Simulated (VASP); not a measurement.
A run of VASP 6.6.1 is set up as follows.

Contents of INCAR:

```
SYSTEM = CoPdO2
ALGO     = Normal         ! electronic algorithm
EDIFF    = 1E-7           ! SCF threshold, eV
ENCUT    = 520            ! plane-wave cutoff, eV
GGA      = PE             ! functional
ISIF     = 2              ! what is computed and relaxed
ISMEAR   = 0              ! smearing method
LASPH    = .True.         ! aspherical terms in the spheres
LCHARG   = .False.        ! write CHGCAR
LDAU     = .True.         ! DFT+U
LDAUJ    = 0 0 0        
LDAUL    = 2 -1 -1        ! shell
LDAUPRINT= 1            
LDAUTYPE = 2            
LDAUU    = 3.32 0 0       ! U, eV
LMAXMIX  = 4              ! l up to which the mixer works
LREAL    = .False.        ! projectors in reciprocal space
LWAVE    = .False.        ! write WAVECAR
NBANDS   = 58             ! bands
NELM     = 150            ! most SCF steps
PREC     = Accurate       ! precision mode
SIGMA    = 0.1            ! smearing width, eV
```

Contents of KPOINTS:

```
k-points
0
Gamma
  12 12 2
  0 0 0
```

Contents of POSCAR:

```
CoPdO2
1.0
    2.8088471531      0.0000000000      0.0000000000
   -1.4044235766      2.4325329900      0.0000000000
    0.0000000000      0.0000000000     17.4765952580
Co Pd O
3 3 6
Direct
    0.6666666667      0.3333333333      0.8333333333
    0.3333333333      0.6666666667      0.1666666667
    0.0000000000      0.0000000000      0.5000000000
    0.0000000000      0.0000000000      0.0000000000
    0.6666666667      0.3333333333      0.3333333333
    0.3333333333      0.6666666667      0.6666666667
    0.3333333333      0.6666666667      0.7786221751
    0.0000000000      0.0000000000      0.8880444916
    0.0000000000      0.0000000000      0.1119555084
    0.6666666667      0.3333333333      0.2213778249
    0.6666666667      0.3333333333      0.4452888417
    0.3333333333      0.6666666667      0.5547111583
```

Potentials or basis: VASP PAW PBE potentials, release 64 (Co, Pd, O).

Launch:

```console
$ cat potpaw_PBE.64/Co/POTCAR potpaw_PBE.64/Pd/POTCAR potpaw_PBE.64/O/POTCAR > POTCAR
$ mpirun -np 1 vasp_std > vasp.out
```

**Question.** What does it give for the pressure?

**Answer.** 13.1 GPa.

**Question.** Predict the largest force.

**Answer.** 0.105 eV/Å.

**Question.** Estimate the band gap on the k mesh.

**Answer.** Zero (an odd number of electrons rules out a gap without spin polarisation).

Eigenvalues of the final occupation matrices:
```csv
site,spin,trace,eigenvalues
site 1 d,1,3.72,0.41 0.41 0.97 0.97 0.97
site 1 d,2,3.72,0.41 0.41 0.97 0.97 0.97
site 2 d,1,3.72,0.41 0.41 0.97 0.97 0.97
site 2 d,2,3.72,0.41 0.41 0.97 0.97 0.97
site 3 d,1,3.72,0.41 0.41 0.97 0.97 0.97
site 3 d,2,3.72,0.41 0.41 0.97 0.97 0.97
```

Caveat: the cell differs from its parent crystal (equal strain along all axes, cell held: -2.0 %, then relaxed in part); the stress differs along the axes, from 11 to 18 GPa; an odd number of electrons without spin polarisation forces a metal; a magnetic or distorted state may lie lower; the run has no spin polarisation; U without spin polarisation on a metal has little footing. Spin polarisation is off, so any magnetic state and its effect on volume and gap are missing.

Run time: the PBE+U single point behind this (12 atoms in its input) needed 4.7 min of wall time on one MPI rank of Intel Xeon Platinum 8488C (Sapphire Rapids). The host was shared, so the time is rough.
